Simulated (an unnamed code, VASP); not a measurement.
## Au in VASP and in the unnamed code

```
CELL_PARAMETERS angstrom
0.00000 2.05810 2.05810
2.05810 0.00000 2.05810
2.05810 2.05810 0.00000
ATOMIC_POSITIONS crystal
Au 0.00000 0.00000 0.00000
```

Alike in both runs: task single point; functional PBE; k mesh 24 × 24 × 24; occupations gaussian, width 0.1 eV; no spin polarisation.

```csv
,VASP,unnamed code
version,VASP 6.6.1,unnamed code
potentials or method,"VASP PAW PBE potentials, release 64 (Au)","scalar-relativistic, plane waves, PAW"
plane-wave cutoff (eV),520,420
valence electrons in the cell,11,19
```

The unnamed code gave:

```
gap on the k mesh at the Fermi level (eV) : none
pressure (GPa)                            : 4.6
```

Problem. Estimate VASP's values.

Solution. gap on the k mesh at the Fermi level (eV): none; pressure (GPa): 4.4.

A gap of «none» marks a metal or a gap that the smearing closes. VASP's potentials hold 11 valence electrons a cell and the unnamed code's 19, so a difference there can come from the potentials and not from the codes.

Spin-orbit coupling is off throughout.

How long it took:

- unnamed code: 4.9 s of wall time on 1 thread of an Arm Neoverse V1, started by `dft run input.yaml --threads 1 --pin off --max-ram 3072MiB --backend cpu --events-out ev --progress --plain --runs-dir out`.

Each time is that of a single run on a host shared with other jobs, which can slow it. A run may also have computed things that aren't shown. The unnamed code was a development build.
